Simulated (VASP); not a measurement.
## SnO2: single point with PBE

SnO2:

```
CELL_PARAMETERS angstrom
4.75287 0.00000 0.00000
0.00000 4.75288 0.00000
0.00000 0.00000 3.34079
ATOMIC_POSITIONS crystal
Sn 0.50000 0.50000 0.50000
Sn 0.00000 0.00000 0.00000
O 0.30657 0.30663 0.00000
O 0.80657 0.19337 0.50000
O 0.19343 0.80663 0.50000
O 0.69343 0.69337 0.00000
```

This cell differs from its parent crystal: c/a of the conventional cell at fixed volume 0.7029.

| Property | Result |
| --- | --- |
| Program | VASP 6.6.1 |
| Task | single point |
| Functional | PBE |
| Potentials or basis | VASP PAW PBE potentials, release 64 (Sn_d, O) |
| Cutoff | 520 eV |
| k mesh | 6 × 6 × 8 |
| Occupations | gaussian, width 0.05 eV |
| Spin | no spin polarisation |
| Dipole correction | no |
| Further INCAR settings | ALGO = Normal; EDIFF = 1e-06; NBANDS = 35 |

* Pressure: -0.8 GPa
* Largest force: 0.085 eV/Å
* Band gap on the k mesh: 0.51 eV

Forces on the atoms (eV/Å):
```
Sn   0.000  0.000  0.000
Sn   0.000  0.000  0.000
O    0.060  0.060  0.000
O    0.060 -0.060  0.000
O   -0.060  0.060  0.000
O   -0.060 -0.060  0.000
```

Stress tensor (GPa, compression positive):
```
 2.02  0.00  0.00
 0.00  2.03  0.00
 0.00  0.00 -6.50
```

Levels at points of the mesh, in eV from the valence-band top:
```tsv
k point	band 24	band 25	band 26	band 27	band 28	band 29
(0.00, 0.00, 0.00)	-0.68	-0.68	0.00	0.51	5.31	5.76
(0.50, 0.00, 0.00)	-1.27	-0.56	-0.56	3.84	3.84	6.49
(0.00, 0.50, 0.00)	-1.27	-0.56	-0.56	3.84	3.84	6.50
(0.50, 0.50, 0.00)	-1.42	-0.75	-0.75	4.13	4.13	6.95
(0.00, 0.00, 0.50)	-1.54	-1.15	-1.15	5.51	5.51	9.46
(0.50, 0.00, 0.50)	-0.97	-0.65	-0.65	5.83	5.83	7.82
(0.00, 0.50, 0.50)	-0.97	-0.65	-0.65	5.83	5.83	7.82
(0.50, 0.50, 0.50)	-0.86	-0.70	-0.70	4.35	4.35	8.66
```

Run time: 75 s on 1 thread of Intel(R) Xeon(R) 6975P-C (Granite Rapids), with other jobs on the host, peak memory 0.29 GiB.

Caveat: the stress differs along the axes, from -6 to 2 GPa; semilocal functionals underestimate gaps, and a narrow one can read as zero; spin-orbit coupling is left out, which moves the levels of the heavy elements.
